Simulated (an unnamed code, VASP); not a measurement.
# Two plane-wave programs on LiCl

```
Li Cl
1.0
     0.03855   -0.03985    4.04158
     6.65290    0.08027    0.06493
     0.08027    6.60456   -0.06713
Li Cl
4 4
Direct
  0.98945 0.66628 0.68436
  0.51569 0.82622 0.16974
  0.99248 0.32218 0.32729
  0.49336 0.16675 0.83706
  0.49997 0.80505 0.81149
  0.99946 0.69452 0.30453
  0.50395 0.20184 0.18163
  0.00565 0.31717 0.68390
```

Change from the starting cell: cell x1, atoms moved at random (sigma 0.05 Å) and cell strained at random (1.5 %), then relaxed without symmetry.

Alike in both runs: task relaxation of cell and atoms; functional PBE; k mesh 4 × 2 × 2; occupations gaussian, width 0.1 eV; no spin polarisation.

|  | VASP | unnamed code |
| --- | --- | --- |
| version | VASP 6.6.1 | unnamed code |
| potentials or method | VASP PAW PBE potentials, release 64 (Li_sv, Cl) | scalar-relativistic, plane waves, PAW |
| plane-wave cutoff (eV) | 600 | 420 |
| valence electrons in the cell | 40 | 40 |

```tsv
	VASP	unnamed code	unnamed code less VASP
gap on the k mesh at the Fermi level, each at its own relaxed structure (eV)	5.91	5.90	-0.015
relaxed volume (Å³/atom)	21.78	21.87	+0.087
relaxed length of the cell vector where the two differ most in proportion (Å)	6.618	6.635	+0.0173
```

The k mesh is coarse, so the values compare programs but aren't converged. Noted on VASP's run: the cutoff is under 1.25 times that of the potentials, so the pressure is a little rough.

Cost of the runs:

|  | VASP | unnamed code |
| --- | --- | --- |
| wall time | not given | 21 s |
| run on | 1 core | 1 thread |
| processor | Intel Xeon 6975P-C (Granite Rapids) | Arm Neoverse V1 |
| launch command | `mpirun -np 1 vasp_std > vasp.out` | `dft run input.yaml --threads 1 --pin off --max-ram 2560MiB --backend cpu --events-out ev --progress --plain --runs-dir out` |

Each time is that of a single run on a shared host, so it is rough. The unnamed code's time covers its whole relaxation, of 4 steps. The unnamed code was a development build. These times show the scale of the cost.
